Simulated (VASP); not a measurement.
# B3N4 in VASP: single point with PBE+D3(BJ)

Aim: the single point of B3N4 with PBE+D3(BJ).

Everything below comes from runs of VASP 6.6.1. Logs are shortened: lines on timing, memory, paths and dates and some standing lists are left out, and cuts for length are marked.

### Step 1. The cell of the first run

The cell holds a slab with vacuum, 14 atoms: a = 5.011 Å, b = 3.601 Å, c = 23.441 Å, α = 90.00°, β = 90.00°, γ = 110.36°.

### Step 2. Single point, PBE+D3(BJ)

File INCAR:

```
  PREC = Accurate
  ENCUT = 520
  EDIFF = 1E-6
  ISMEAR = 0
  SIGMA = 0.05
  LREAL = F
  LASPH = T
  NELM = 100
  ALGO = Normal
  ISIF = 2
  LWAVE = F
  LCHARG = T
  LDIPOL = T
  IDIPOL = 3
  DIPOL = 0.5 0.5 0.312
  GGA = PE
  IVDW = 12
  LELF = T
  LVHAR = T
  LVACPOTAV = T
  NBANDS = 42
```

File KPOINTS:

```
Automatic mesh
0
Gamma
  6 8 1
```

File POSCAR:

```
B3N4
1.0
    5.0107822389      0.0000000000      0.0000000000
   -1.2526955597      3.3759068817      0.0000000000
    0.0000000000      0.0000000000     23.4409409452
N B
8 6
Direct
    0.0225224603      0.0900898411      0.1706416141
    0.5225224603      0.0900898411      0.1706416141
    0.3069455752      0.2277823008      0.2610541488
    0.8069455752      0.2277823008      0.2610541488
    0.0866484587      0.3466275527      0.3533460338
    0.5866484587      0.3466275527      0.3533460338
    0.7187108248      1.1248772852      0.5051393190
    0.7187108248      1.1248772852      0.5520657629
    0.2842051402      0.1368205610      0.2007528062
    0.7842051402      0.1368205610      0.2007528062
    0.0673540684      0.2694189847      0.2895469474
    0.5673540684      0.2694189847      0.2895469474
    0.3437108248      0.3748772852      0.3814241487
    0.8437108248      0.3748772852      0.3814241487
```

Potentials or basis: VASP PAW PBE potentials, release 64 (N, B).

Command:

```sh
$ cat potpaw_PBE.64/N/POTCAR potpaw_PBE.64/B/POTCAR > POTCAR
$ mpirun -np 1 vasp_std > vasp.out
```

OUTCAR:

```text
PREC = Accurate
   ENCUT = 520
   EDIFF = 1E-6
   ISMEAR = 0
   LREAL = F
   LASPH = T
   NELM = 100
   ISIF = 2
   GGA = PE
   IVDW = 12
 IVDW          = 12

 ion  position               nearest neighbor table
   1  0.023  0.090  0.171-   9 1.45  10 1.45
   2  0.523  0.090  0.171-  10 1.45   9 1.45
   3  0.307  0.228  0.261-  12 1.43  11 1.43   9 1.45
   4  0.807  0.228  0.261-  11 1.43  12 1.43  10 1.45
   5  0.087  0.347  0.353-  13 1.42  14 1.42  11 1.52
   6  0.587  0.347  0.353-  14 1.42  13 1.42  12 1.52
   7  0.719  0.125  0.505-   8 1.10
   8  0.719  0.125  0.552-   7 1.10
   9  0.284  0.137  0.201-   3 1.45   1 1.45   2 1.45
  10  0.784  0.137  0.201-   4 1.45   2 1.45   1 1.45
  11  0.067  0.269  0.290-   4 1.43   3 1.43   5 1.52
  12  0.567  0.269  0.290-   3 1.43   4 1.43   6 1.52
  13  0.344  0.375  0.381-   5 1.42   6 1.42
  14  0.844  0.375  0.381-   6 1.42   5 1.42

  Warning from LATTYP: Monoclinic adjustment (A1->A3, A2->A1, A3->A2)!
  LATTYP: Found a simple monoclinic cell.
 ALAT       =     3.6008323259
 B/A-ratio  =     6.5098673928
 C/A-ratio  =     1.3915622238
 COS(beta)  =    -0.3478905559

  Lattice vectors:

 A1 = (  -1.2526955597,   3.3759068817,   0.0000000000)
 A2 = (   0.0000000000,   0.0000000000,  23.4409409452)
 A3 = (   5.0107822389,   0.0000000000,   0.0000000000)

Analysis of symmetry for initial positions (statically):
=====================================================================
 Subroutine PRICEL returns:
 Original cell was already a primitive cell.

 Routine SETGRP: Setting up the symmetry group for a
 simple monoclinic supercell.

 Subroutine GETGRP returns: Found  1 space group operations
 (whereof  1 operations were pure point group operations)
 out of a pool of  4 trial point group operations.

The static configuration has the point symmetry C_1 .

Analysis of symmetry for dynamics (positions and initial velocities):
=====================================================================
 Subroutine PRICEL returns:
 Original cell was already a primitive cell.

 Routine SETGRP: Setting up the symmetry group for a
 simple monoclinic supercell.

 Subroutine GETGRP returns: Found  1 space group operations
 (whereof  1 operations were pure point group operations)
 out of a pool of  4 trial point group operations.

The dynamic configuration has the point symmetry C_1 .

 Subroutine INISYM returns: Found  1 space group operations
 (whereof  1 operations are pure point group operations),
 and found     1 'primitive' translations

----------------------------------------------------------------------------------------

                                     Primitive cell

  volume of cell :     396.5254

  direct lattice vectors                    reciprocal lattice vectors
     5.010782239  0.000000000  0.000000000     0.199569638  0.074054175  0.000000000
    -1.252695560  3.375906882  0.000000000     0.000000000  0.296216701  0.000000000
     0.000000000  0.000000000 23.440940945     0.000000000  0.000000000  0.042660404

  length of vectors
     5.010782239  3.600832326 23.440940945     0.212866300  0.296216701  0.042660404

  position of ions in fractional coordinates (direct lattice)
     0.022522460  0.090089841  0.170641614
     0.522522460  0.090089841  0.170641614
     0.306945575  0.227782301  0.261054149
     0.806945575  0.227782301  0.261054149
     0.086648459  0.346627553  0.353346034
     0.586648459  0.346627553  0.353346034
     0.718710825  0.124877285  0.505139319
     0.718710825  0.124877285  0.552065763
     0.284205140  0.136820561  0.200752806
     0.784205140  0.136820561  0.200752806
     0.067354068  0.269418985  0.289546947
     0.567354068  0.269418985  0.289546947
     0.343710825  0.374877285  0.381424149
     0.843710825  0.374877285  0.381424149

  ion indices of the primitive-cell ions
   primitive index   ion index
                 1           1
                 2           2
                 3           3
                 4           4
                 5           5
                 6           6
                 7           7
                 8           8
                 9           9
                10          10
                11          11
                12          12
                13          13
                14          14

----------------------------------------------------------------------------------------

 KPOINTS: Automatic mesh

Automatic generation of k-mesh.
 Grid dimensions read from file:
 generate k-points for:    6    8    1

 Generating k-lattice:

  Cartesian coordinates                     Fractional coordinates (reciprocal lattice)
     0.033261606  0.012342363  0.000000000     0.166666667  0.000000000  0.000000000
     0.000000000  0.037027088  0.000000000     0.000000000  0.125000000  0.000000000
     0.000000000  0.000000000  0.042660404     0.000000000  0.000000000  1.000000000

  Length of vectors
     0.035477717  0.037027088  0.042660404

  Shift w.r.t. Gamma in fractional coordinates (k-lattice)
     0.000000000  0.000000000  0.000000000

 Subroutine IBZKPT returns following result:
 ===========================================

 Found     26 irreducible k-points:

 Following reciprocal coordinates:
            Coordinates               Weight
  0.000000  0.000000  0.000000      1.000000
  0.166667  0.000000  0.000000      2.000000
  0.333333  0.000000  0.000000      2.000000
  0.500000  0.000000  0.000000      1.000000
  0.000000  0.125000  0.000000      2.000000
  0.166667  0.125000  0.000000      2.000000
[... 16 lines left out ...]
  0.000000  0.500000  0.000000      1.000000
  0.166667  0.500000  0.000000      2.000000
 [... further k-points ...]
   k-points           NKPTS =     26   k-points in BZ     NKDIM =     26   number of bands    NBANDS=     42
   number of dos      NEDOS =    301   number of ions     NIONS =     14
   total plane-waves  NPLWV = 201600
   dimension x,y,z NGX =    40 NGY =   28 NGZ =  180
   dimension x,y,z NGXF=    80 NGYF=   56 NGZF=  360
   ions per type =               8   6
   NGX,Y,Z   is equivalent  to a cutoff of  13.27, 12.93, 12.77 a.u.
   NGXF,Y,Z  is equivalent  to a cutoff of  26.54, 25.85, 25.53 a.u.
 SYSTEM =  unknown system
   PREC   = accura    normal or accurate (medium, high low for compatibility)
   ISTART =      0    job   : 0-new  1-cont  2-samecut
   ICHARG =      2    charge: 1-file 2-atom 10-const
   ISPIN  =      1    spin polarized calculation?
   LNONCOLLINEAR =      F non collinear calculations
   LSORBIT =      F    spin-orbit coupling
   LASPH  =      T    aspherical Exc in radial PAW
   ENCUT  =  520.0 eV  38.22 Ry    6.18 a.u.   9.32  6.70 43.58*2*pi/ulx,y,z
   NELM   =    100;   NELMIN=  2; NELMDL= -5     # of ELM steps
   EDIFF  = 0.1E-05   stopping-criterion for ELM
   LREAL  =      F    real-space projection
   EDIFFG = 0.1E-04   stopping-criterion for IOM
   NSW    =      0    number of steps for IOM
   IBRION =     -1    ionic relax: 0-MD 1-quasi-New 2-CG
   NFREE  =      0    steps in history (QN), initial steepest desc. (CG)
   ISIF   =      2    stress and relaxation
   ISYM   =      2    0-nonsym 1-usesym 2-fastsym
   POTIM  = 0.5000    time-step for ionic-motion
   TEBEG  =    0.0;   TEEND  =   0.0 temperature during run
   PSTRESS=    0.0 pullay stress
   NELECT =      58.0000    total number of electrons
   NUPDOWN=      -1.0000    fix difference up-down
   EMIN   =  10.00;   EMAX   =-10.00  energy-range for DOS
   EFERMI =   0.00;   METHOD = LEGACY
   ISMEAR =     0;   SIGMA  =   0.05  broadening in eV -4-tet -1-fermi 0-gaus
   EFERMI_NEDOS =   21; number of points for ismear=-14 and -15
   IALGO  =     38    algorithm
   IMIX   =      4    mixing-type and parameters
     AMIX     =   0.40;   BMIX     =  1.00
     AMIX_MAG =   1.60;   BMIX_MAG =  1.00
  volume/ion in A,a.u.               =      28.32       191.13
  Fermi-wavevector in a.u.,A,eV,Ry     =   0.862569  1.630019 10.123077  0.744025
  Thomas-Fermi vector in A             =   1.980390
   LORBIT       =      0    0 simple, 1 ext, 2 COOP (PROOUT), +10 PAW based schemes
   GGA     = PE    functional components
   LHFCALC =     F    Hartree Fock is set to
   AEXX    =    0.0000 exact exchange contribution
   IVDW    =    12    specifies the selected vdW correction
   LEPSILON=     F    determine dielectric tensor
   LRPA    =     F    only Hartree local field effects (RPA)
 non-spin polarized calculation
 Gauss-broadening in eV      SIGMA  =   0.05
  energy-cutoff  :      520.00
  volume of cell :      396.53
 maximum number of plane-waves:     10722
 NGX is ok and might be reduce to    40

 dipolmoment           0.000000      0.000000      0.186883 electrons x Angstroem

 number of electron      57.9999999 magnetization

 dipolmoment           0.000000      0.000000     -0.340009 electrons x Angstroem

 Free energy of the ion-electron system (eV)
  ---------------------------------------------------
  ext. energy  EPLUGINS =         0.00000000
  ---------------------------------------------------
  free energy    TOTEN  =      -109.29423970 eV

  energy without entropy =     -109.28104468  energy(sigma->0) =     -109.28764219

 E-fermi :  -3.2257     XC(G=0):  -4.2445

 val. band max:       -3.2302060488   @ k =  -0.3333   0.2500   0.0000
 cond. band min:      -3.2206489848   @ k =   0.1667   0.1250   0.0000
 fundamental gap:      0.0095570640
 Fermi energy:        -3.2256901385

 k-point     1 :       0.0000    0.0000    0.0000
  band No.  band energies     occupation
      1     -27.1067      2.00000
      2     -22.7986      2.00000
      3     -21.2376      2.00000
      4     -20.5556      2.00000
      5     -19.7456      2.00000
      6     -17.9815      2.00000
[... 33 lines left out ...]
     40       2.0893      0.00000
     41       2.9877      0.00000

 k-point     2 :       0.1667    0.0000    0.0000
  band No.  band energies     occupation
      1     -27.1064      2.00000
      2     -22.7003      2.00000
      3     -21.1509      2.00000
      4     -20.8314      2.00000
      5     -19.8202      2.00000
      6     -17.9075      2.00000
[... 33 lines left out ...]
     40       2.3316      0.00000
     41       3.2257      0.00000

 k-point     3 :       0.3333    0.0000    0.0000
  band No.  band energies     occupation
      1     -27.1058      2.00000
      2     -22.4126      2.00000
      3     -21.3919      2.00000
      4     -20.9007      2.00000
      5     -20.1151      2.00000
      6     -17.6979      2.00000
[... 33 lines left out ...]
     40       3.3381      0.00000
     41       3.3641      0.00000

 k-point     4 :       0.5000    0.0000    0.0000
  band No.  band energies     occupation
      1     -27.1055      2.00000
      2     -21.9754      2.00000
      3     -21.9418      2.00000
      4     -20.5330      2.00000
      5     -20.5208      2.00000
      6     -17.4007      2.00000
[... 825 lines left out ...]
     40       3.6712      0.00000
     41       4.4663      0.00000

 k-point    23 :       0.0000    0.5000    0.0000
  band No.  band energies     occupation
      1     -27.0726      2.00000
      2     -22.5458      2.00000
      3     -21.0372      2.00000
      4     -20.5555      2.00000
      5     -19.7456      2.00000
      6     -17.7921      2.00000
[... 33 lines left out ...]
     40       3.9080      0.00000
     41       4.4152      0.00000

 k-point    24 :       0.1667    0.5000    0.0000
  band No.  band energies     occupation
      1     -27.0726      2.00000
      2     -22.4599      2.00000
      3     -20.9613      2.00000
      4     -20.8008      2.00000
      5     -19.8058      2.00000
      6     -17.7283      2.00000
[... 33 lines left out ...]
     40       4.0472      0.00000
     41       4.6146      0.00000

 [... further k-points ...]

 [bands above 41 left out]

------------------------ aborting loop because EDIFF is reached ----------------------------------------

 Edisp (eV)   -1.44876

 E8    (eV) :    -0.4386

  FORCE on cell =-STRESS in cart. coord.  units (eV):
  Direction    XX          YY          ZZ          XY          YZ          ZX
  --------------------------------------------------------------------------------------
  -------------------------------------------------------------------------------------
  Total      -3.55402    -0.68643     6.34819     0.00779     0.88277    -0.02389
  in kB     -14.36017    -2.77357    25.65011     0.03146     3.56687    -0.09652
  external pressure =        2.84 kB  Pullay stress =        0.00 kB

 VOLUME and BASIS-vectors are now :
 -----------------------------------------------------------------------------
  energy-cutoff  :      520.00
  volume of cell :      396.53
      direct lattice vectors                 reciprocal lattice vectors
     5.010782239  0.000000000  0.000000000     0.199569638  0.074054175  0.000000000
    -1.252695560  3.375906882  0.000000000     0.000000000  0.296216701  0.000000000
     0.000000000  0.000000000 23.440940945     0.000000000  0.000000000  0.042660404

 POSITION                                       TOTAL-FORCE (eV/Angst)
 -----------------------------------------------------------------------------------
      0.00000      0.30413      4.00000        -0.007193      0.254810      1.825585
      2.50539      0.30413      4.00000         0.006034      0.248477      1.776015
      1.25270      0.76897      6.11935         0.000863      0.438316      2.208379
      3.75809      0.76897      6.11935        -0.000901      0.432000      2.177227
     -0.00004      1.17018      8.28276        -0.092402     -0.045331     -0.073814
      2.50535      1.17018      8.28276         0.093072      0.029353      0.300239
      3.44487      0.42157     11.84094        -0.024792     -0.093938     -2.167493
      3.44487      0.42157     12.94094         0.010851      0.040307      2.266934
      1.25270      0.46189      4.70583         0.010531     -0.692783     -4.006379
      3.75809      0.46189      4.70583        -0.010398     -0.686066     -3.973101
     -0.00000      0.90953      6.78725        -0.041779     -0.017001     -0.031335
      2.50539      0.90953      6.78725         0.041548     -0.023069     -0.090762
      1.25265      1.26555      8.94094        -0.205405     -0.044616      0.209492
      3.75804      1.26555      8.94094         0.219970      0.159541     -0.420987
 -----------------------------------------------------------------------------------
    total drift:                               -0.000079     -0.000063     -0.000858

  FREE ENERGIE OF THE ION-ELECTRON SYSTEM (eV)
  ---------------------------------------------------
  free  energy   TOTEN  =      -110.7429986252 eV

  energy  without entropy=     -110.7298036028  energy(sigma->0) =     -110.73640111

 vacuum level on the upper side and lower side of the slab         1.634         5.272
```

Wall time 10 min (1 thread of AMD EPYC 9R45 (Zen 5), shared host); peak memory 0.62 GiB.

What came out:

* Free energy: -110.7430 eV
* Largest force: 4.066 eV/Å
* Band gap on the k mesh: zero (bands 29 and 30 overlap by 0.41 eV)
* Dispersion energy per atom: -0.103 eV

Forces in eV/Å, atoms in the order of the input:
```
N   -0.007  0.255  1.826
N    0.006  0.248  1.776
N    0.001  0.438  2.208
N   -0.001  0.432  2.177
N   -0.092 -0.045 -0.074
N    0.093  0.029  0.300
N   -0.025 -0.094 -2.167
N    0.011  0.040  2.267
B    0.011 -0.693 -4.006
B   -0.010 -0.686 -3.973
B   -0.042 -0.017 -0.031
B    0.042 -0.023 -0.091
B   -0.205 -0.045  0.209
B    0.220  0.160 -0.421
```

Caveat: the standard files for N, O and F lose accuracy on very short bonds.
